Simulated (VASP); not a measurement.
# B16CN16O in VASP: a series of runs, part 2 of 2

VASP 6.6.1. The steps go on from the part before.

**3. Single point, PBE+D3(BJ)**

INCAR reads:

```
  PREC = Accurate
  ENCUT = 520
  EDIFF = 1E-6
  ISMEAR = -1
  SIGMA = 0.05
  LREAL = Auto
  LASPH = True
  NELM = 120
  ALGO = Normal
  ISIF = 2
  LWAVE = False
  LCHARG = False
  GGA = PE
  IVDW = 12
  NBANDS = 92
  GGA_COMPAT = False
  NELMDL = -8
```

KPOINTS reads:

```
regular mesh
0
Gamma
  1 1 1
```

POSCAR reads:

```
B16CN16O
1.0
   10.0400000000      0.0000000000      0.0000000000
   -5.0200000000      8.6948950000      0.0000000000
    0.0000000000      0.0000000000     13.0000000000
B N C O
16 16 1 1
Direct
    0.0028942194      0.0029513870      0.0713992308
    0.0003074526      0.2510009609      0.0731907692
    0.0066961238      0.4981842794      0.0942612308
    0.0068048443      0.7596122782      0.0816750769
    0.2543621461      0.0051318619      0.0829535385
    0.2529930139      0.2525637170      0.0741369231
    0.2560897096      0.5006347978      0.0619417692
    0.2578095525      0.7547149218      0.0924131538
    0.5041736244      0.0035301174      0.0818468462
    0.5037291470      0.2534250270      0.0833617692
    0.5035839507      0.5032824433      0.0731302308
    0.5047591950      0.7550946849      0.0732336923
    0.7526467727      0.0029359757      0.0719832308
    0.7516421377      0.2526703313      0.0832724615
    0.7491980345      0.5038978619      0.1043933846
    0.7517011658      0.7516367938      0.0708916923
    0.1695251634      0.0865198487      0.0762186154
    0.1689084902      0.3364149883      0.0687546154
    0.1691393172      0.5878370009      0.0468949231
    0.1708867091      0.8382246134      0.0861703846
    0.4194681560      0.0864657940      0.0841604615
    0.4185124822      0.3362500640      0.0775892308
    0.4193924353      0.5870910460      0.0681804615
    0.4238568684      0.8384460077      0.0828150000
    0.6697105234      0.0861094930      0.0768302308
    0.6678901547      0.3350038155      0.0888127692
    0.6671778077      0.5868384840      0.0751441538
    0.6703019141      0.8365588084      0.0696263846
    0.9195356152      0.0853533021      0.0700762308
    0.9173743748      0.3318435703      0.0826991538
    0.9246480605      0.5894558819      0.0906025385
    0.9199097620      0.8363994045      0.0707560769
    0.1566618865      0.6000399085      0.1630746154
   -0.1443854274      0.5730263563      0.1963552308
```

Potentials or basis: VASP PAW PBE potentials, release 64 (B, N, C, O).

The run is started by

```
$ cat potpaw_PBE.64/B/POTCAR potpaw_PBE.64/N/POTCAR potpaw_PBE.64/C/POTCAR potpaw_PBE.64/O/POTCAR > POTCAR
$ mpirun -np 1 vasp_gam > vasp.out
```

OUTCAR:

```text
PREC = Accurate
   ENCUT = 520
   EDIFF = 1E-6
   ISMEAR = -1
   LREAL = Auto
   LASPH = True
   NELM = 120
   ISIF = 2
   GGA = PE
   IVDW = 12
   NELMDL = -8
 IVDW          = 12

 ion  position               nearest neighbor table
   1  0.003  0.003  0.071-  29 1.44  32 1.45  17 1.45
   2  0.000  0.251  0.073-  30 1.43  29 1.44  18 1.47
   3  0.007  0.498  0.094-  30 1.46  31 1.51  19 1.54  33 1.60
   4  0.007  0.760  0.082-  20 1.43  32 1.43  31 1.48
   5  0.254  0.005  0.083-  21 1.44  17 1.45  20 1.45
   6  0.253  0.253  0.074-  22 1.44  17 1.44  18 1.46
   7  0.256  0.501  0.062-  23 1.42  18 1.43  19 1.53
   8  0.258  0.755  0.092-  24 1.45  20 1.48  19 1.57  33 1.65
   9  0.504  0.004  0.082-  24 1.44  25 1.44  21 1.46
  10  0.504  0.253  0.083-  26 1.43  21 1.45  22 1.46
  11  0.504  0.503  0.073-  27 1.42  22 1.45  23 1.46
  12  0.505  0.755  0.073-  24 1.43  28 1.44  23 1.46
  13  0.753  0.003  0.072-  25 1.45  28 1.45  29 1.45
  14  0.752  0.253  0.083-  30 1.44  26 1.45  25 1.45
  15  0.749  0.504  0.104-  26 1.48  27 1.48  34 1.52  31 1.54
  16  0.752  0.752  0.071-  27 1.43  28 1.45  32 1.46
[... 250 lines left out ...]
 k-point     1 :       0.0000    0.0000    0.0000
  band No.  band energies     occupation
      1     -24.6322      2.00000
      2     -23.1058      2.00000
      3     -21.2766      2.00000
      4     -20.5755      2.00000
      5     -20.4854      2.00000
      6     -20.3817      2.00000
[... 73 lines left out ...]
     80       2.3216      0.00000
     81       2.8388      0.00000
 [bands above 81 left out]

------------------------ aborting loop because EDIFF is reached ----------------------------------------

 Edisp (eV)   -2.69986

 E8    (eV) :    -0.8593

  FORCE on cell =-STRESS in cart. coord.  units (eV):
  Direction    XX          YY          ZZ          XY          YZ          ZX
  --------------------------------------------------------------------------------------
  -------------------------------------------------------------------------------------
  Total       5.43827     5.43043    -0.12879     2.75783    -0.90101    -0.82299
  in kB       7.67768     7.66661    -0.18182     3.89347    -1.27203    -1.16189
  external pressure =        5.05 kB  Pullay stress =        0.00 kB

 VOLUME and BASIS-vectors are now :
 -----------------------------------------------------------------------------
  energy-cutoff  :      520.00
  volume of cell :     1134.86
      direct lattice vectors                 reciprocal lattice vectors
    10.040000000  0.000000000  0.000000000     0.099601594  0.057505007  0.000000000
    -5.020000000  8.694895000  0.000000000     0.000000000  0.115010014  0.000000000
     0.000000000  0.000000000 13.000000000     0.000000000  0.000000000  0.076923077

 POSITION                                       TOTAL-FORCE (eV/Angst)
 -----------------------------------------------------------------------------------
      0.01424      0.02566      0.92819         0.004986      0.016070      0.007618
     -1.25694      2.18243      0.95148        -0.001830      0.016413      0.012470
     -2.43366      4.33166      1.22540        -0.025025      0.024088      0.027034
     -3.74493      6.60475      1.06178         0.051311      0.046156     -0.143387
      2.52803      0.04462      1.07840         0.018865      0.048949     -0.038077
      1.27218      2.19602      0.96378         0.005674      0.017916     -0.001576
[... 26 lines left out ...]
     -1.43932      5.21728      2.11997         0.030293      0.041823     -0.014327
      5.71378      4.98240      2.55262        -0.537674     -0.635766      0.110909
 -----------------------------------------------------------------------------------
    total drift:                               -0.010128     -0.006323     -0.007474

  FREE ENERGIE OF THE ION-ELECTRON SYSTEM (eV)
  ---------------------------------------------------
  free  energy   TOTEN  =      -290.3734988000 eV

  energy  without entropy=     -290.3704275482  energy(sigma->0) =     -290.37196317
```

OSZICAR:

```text
N       E                     dE             d eps       ncg     rms          rms(c)
DAV:   1     0.137783239778E+04    0.13778E+04   -0.64047E+04   200   0.125E+03
DAV:   2    -0.898176532744E+02   -0.14677E+04   -0.14092E+04   272   0.298E+02
DAV:   3    -0.308605657492E+03   -0.21879E+03   -0.21700E+03   224   0.128E+02
[... 19 lines left out ...]
DAV:  23    -0.287673582348E+03   -0.12320E-03   -0.73391E-06   168   0.563E-03    0.119E-03
DAV:  24    -0.287673619880E+03   -0.37532E-04   -0.20279E-06   176   0.279E-03    0.597E-04
DAV:  25    -0.287673633000E+03   -0.13121E-04   -0.52643E-07   160   0.150E-03    0.406E-04
DAV:  26    -0.287673638480E+03   -0.54795E-05   -0.47360E-07   136   0.118E-03    0.314E-04
DAV:  27    -0.287673639227E+03   -0.74743E-06   -0.98141E-08   152   0.662E-04
   1 F= -.29037350E+03 E0= -.29037196E+03  d E =-.307125E-02
```

stdout:

```text
POSCAR found type information on POSCAR B N C O
 POSCAR found :  4 types and      34 ions
 scaLAPACK will be used
 LDA part: xc-table for (Slater+PW92), standard interpolation
 POSCAR, INCAR and KPOINTS ok, starting setup
 FFT: planning ... GRIDC
 FFT: planning ... GRID_SOFT
 FFT: planning ... GRID
 WAVECAR not read
 entering main loop
```

Run time: 7.9 min. Hardware: 1 thread of Intel Xeon 8481C, shared host; peak memory 1.1 GiB.

What came out:

* Free energy: -290.3735 eV
* Largest force: 0.840 eV/Å
* Band gap on the k mesh: 0.61 eV
* Dispersion energy per atom: -0.079 eV

Forces in eV/Å, atoms in the order of the input:
```
B    0.005  0.016  0.008
B   -0.002  0.016  0.012
B   -0.025  0.024  0.027
B    0.051  0.046 -0.143
B    0.019  0.049 -0.038
B    0.006  0.018 -0.002
B    0.030  0.009 -0.050
B    0.048  0.064 -0.060
B    0.011  0.022 -0.021
B    0.020  0.033  0.014
B    0.017  0.016 -0.016
B    0.020  0.000 -0.030
B    0.001  0.012 -0.009
B   -0.009  0.032  0.036
B   -0.064 -0.008  0.325
B    0.003 -0.021  0.012
N    0.014  0.013 -0.007
N    0.013  0.012  0.013
N    0.055 -0.015 -0.078
N    0.017  0.015 -0.068
N    0.013  0.006 -0.022
N    0.017  0.012  0.008
N    0.017  0.014 -0.034
N    0.014  0.017 -0.048
N    0.009  0.012 -0.015
N    0.018  0.001  0.097
N    0.002  0.034  0.037
N    0.014  0.018 -0.016
N    0.013  0.013  0.005
N    0.010  0.018  0.053
N    0.120  0.081 -0.097
N    0.030  0.014  0.012
C    0.030  0.042 -0.014
O   -0.538 -0.636  0.111
```

Levels at points of the mesh, in eV from the valence-band top:
```tsv
k point	band 66	band 67	band 68	band 69	band 70	band 71	band 72	band 73
(0.00, 0.00, 0.00)	-1.33	-0.81	-0.65	0.00	0.61	3.78	4.32	4.51
```

Caveat: the k points lie up to 0.72 Å⁻¹ apart; there is no dipole correction, which matters where the two faces differ.

**4. Single point, PBE+D3(BJ)**

INCAR reads:

```
SYSTEM = B16CN16O
ALGO     = Normal         ! electronic algorithm
EDIFF    = 1E-6           ! SCF threshold, eV
ENCUT    = 520            ! plane-wave cutoff, eV
GGA      = PE             ! functional
GGA_COMPAT= .False.      
ISIF     = 2              ! what is computed and relaxed
ISMEAR   = -1             ! smearing method
IVDW     = 12             ! dispersion correction
LASPH    = .True.         ! aspherical terms in the spheres
LCHARG   = .True.         ! write CHGCAR
LELF     = .True.         ! ELF
LREAL    = Auto         
LVHAR    = .True.       
LWAVE    = .False.        ! write WAVECAR
NBANDS   = 92             ! bands
NELM     = 120            ! most SCF steps
NELMDL   = -8           
PREC     = Accurate       ! precision mode
SIGMA    = 0.05           ! smearing width, eV
```

KPOINTS reads:

```
k-points
0
Gamma
  1 1 1
  0 0 0
```

POSCAR reads:

```
B16CN16O
1.0
   10.0400000000      0.0000000000      0.0000000000
   -5.0200000000      8.6948950000      0.0000000000
    0.0000000000      0.0000000000     13.0000000000
B N C O
16 16 1 1
Direct
    0.0041564230      0.0039104555      0.0724573077
    0.0030054723      0.2520991915      0.0733200769
   -0.0009752996      0.4980770901      0.0805489231
    0.0040840148      0.7569684280      0.0802323846
    0.2539796777      0.0041527816      0.0843788462
    0.2539727922      0.2532402059      0.0748419231
    0.2543110165      0.5015349812      0.0650816923
    0.2516679190      0.7520846428      0.0964479231
    0.5038689263      0.0028942270      0.0841801538
    0.5033835386      0.2531909816      0.0836903077
    0.5030676162      0.5036348340      0.0747582308
    0.5042952465      0.7550106125      0.0755475385
    0.7539209331      0.0036074041      0.0732739231
    0.7528552467      0.2521523262      0.0826658462
    0.7495638644      0.5024815136      0.0812386154
    0.7538762514      0.7542393554      0.0716225385
    0.1707339697      0.0874185370      0.0773337692
    0.1703645568      0.3366906673      0.0690126154
    0.1652435029      0.5843748544      0.0554853077
    0.1699730176      0.8387316926      0.0851587692
    0.4207269694      0.0870523451      0.0861813077
    0.4203912280      0.3371386313      0.0781461538
    0.4195556917      0.5870956464      0.0704344615
    0.4213011912      0.8367479998      0.0864992308
    0.6703029191      0.0864301409      0.0785700769
    0.6700661391      0.3366912424      0.0854220000
    0.6691336777      0.5873283116      0.0758408462
    0.6705602901      0.8371849229      0.0710738462
    0.9204894807      0.0865343400      0.0707422308
    0.9186402880      0.3333345601      0.0810866923
    0.9162124563      0.5874769046      0.0733840769
    0.9200239943      0.8380065544      0.0721127692
    0.1321523244      0.6175693899      0.1914603077
   -0.0311882161      0.6056855201      0.2135387692
```

The run is started by

```
$ cat potpaw_PBE.64/B/POTCAR potpaw_PBE.64/N/POTCAR potpaw_PBE.64/C/POTCAR potpaw_PBE.64/O/POTCAR > POTCAR
$ mpirun -np 1 vasp_gam > vasp.out
```

Wall time 7.1 min (1 thread of Intel Xeon (Emerald Rapids), shared host); peak memory 1.1 GiB.

Results (log left out):

```
Free energy                : -290.6086 eV
Largest force              : 6.658 eV/Å
Band gap on the k mesh     : 0.63 eV
Dispersion energy per atom : -0.080 eV
```

Forces in eV/Å, atoms in the order of the input:
```
B   -0.018  0.044  0.081
B    0.065  0.058 -0.005
B   -0.689 -0.065 -1.828
B   -0.063 -0.068 -0.927
B   -0.039 -0.035 -0.129
B   -0.022  0.005 -0.007
B   -0.199 -0.013  0.098
B   -0.471 -0.238  0.123
B   -0.097 -0.119  0.069
B   -0.037 -0.031  0.005
B   -0.112 -0.018  0.031
B   -0.127 -0.099  0.042
B   -0.049 -0.012  0.022
B   -0.114 -0.082  0.012
B   -0.022  0.053 -0.724
B   -0.084  0.006  0.066
N   -0.053  0.007  0.003
N   -0.016 -0.061 -0.024
N   -0.204 -0.430  0.845
N   -0.161  0.119 -0.537
N    0.000  0.007  0.027
N    0.010  0.004 -0.013
N   -0.080 -0.048 -0.021
N   -0.243 -0.156  0.173
N   -0.060 -0.040  0.035
N    0.016  0.027 -0.049
N   -0.019 -0.008  0.125
N   -0.083 -0.025 -0.004
N   -0.064  0.019  0.045
N   -0.135  0.071 -0.057
N   -0.362  0.058 -1.959
N   -0.096  0.006  0.170
C   -2.875  1.660  3.020
O    6.505 -0.596  1.288
```

Levels at points of the mesh, in eV from the valence-band top:
| k point | band 67 | band 68 | band 69 | band 70 | band 71 | band 72 |
| --- | --- | --- | --- | --- | --- | --- |
| (0.00, 0.00, 0.00) | -1.59 | -1.38 | 0.00 | 0.63 | 2.24 | 3.75 |

Caveat: the k points lie up to 0.72 Å⁻¹ apart; there is no dipole correction, which matters where the two faces differ.

**5. Overview**

| cell | gap on the mesh (eV) | largest force (eV/Å) |
| --- | --- | --- |
| as given, atomic positions A | 4.66 | 1.17 |
| as given, atomic positions B | 0.61 | 0.84 |
| as given, atomic positions C | 0.63 | 6.66 |

Alike in all rows: task single point; level PBE+D3(BJ); potentials or basis VASP PAW PBE potentials, release 64 (B, N, C, O); no spin polarisation; k mesh 1 × 1 × 1; cutoff (eV) 520; smearing fermi-dirac 0.05 eV.

Caveats: all runs use coarse meshes; there is no dipole correction, which matters where the two faces differ.

Total energies depend on the potentials used, so only differences within one code and one set of settings carry meaning.
